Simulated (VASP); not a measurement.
A run of VASP 6.6.1 is set up as follows.

File INCAR:

```
SYSTEM = ZrB2
PREC     = Accurate       ! precision mode
ENCUT    = 420            ! plane-wave cutoff, eV
EDIFF    = 1E-8           ! SCF threshold, eV
ISMEAR   = -1             ! smearing method
SIGMA    = 0.03           ! smearing width, eV
LREAL    = .FALSE.        ! projectors in reciprocal space
LASPH    = .TRUE.         ! aspherical terms in the spheres
NELM     = 120            ! most SCF steps
ALGO     = Normal         ! electronic algorithm
ISIF     = 2              ! what is computed and relaxed
LWAVE    = .FALSE.        ! write WAVECAR
LCHARG   = .FALSE.        ! write CHGCAR
LEFG     = .TRUE.       
NBANDS   = 16             ! bands
GGA_COMPAT= .FALSE.
```

The input KPOINTS:

```
Automatic mesh
0
G
  13 13 10
  0 0 0
```

Contents of POSCAR:

```
ZrB2
1.0
    3.1649998255      0.0000000000      0.0000000000
   -1.5824999128      2.7409702519      0.0000000000
    0.0000000000      0.0000000000      3.5552000000
Zr B
1 2
Direct
    0.0000000000      0.0000000000      0.0000000000
    0.3333333333      0.6666666667      0.5000000000
    0.6666666667      0.3333333333      0.5000000000
```

Potentials or basis: VASP PAW LDA potentials, release 64 (Zr_sv, B).

The run is started by

```sh
$ cat potpaw_LDA.64/Zr_sv/POTCAR potpaw_LDA.64/B/POTCAR > POTCAR
$ mpirun -np 1 vasp_std > vasp.out
```

Task: What does it give for the band gap on the k mesh?

Result: Zero (bands 9 and 10 overlap by 0.86 eV).

Task: Estimate the pressure.

Result: -8.9 GPa.

Stress tensor (GPa, compression positive):
```
 -8.31   0.00   0.00
  0.00  -8.31   0.00
  0.00   0.00 -10.14
```

Caveat: the cell differs from its parent crystal (zz strain of +1 %); the cell stands under tension; without QUAD_EFG the Cq values of the log hold for a quadrupole moment of 1 mb, not for the nuclei.

Cost: the VASP run behind this (3 atoms in its input) took 28 s of wall time on one MPI rank of Intel Xeon 8481C. The host was shared, so the time is rough.
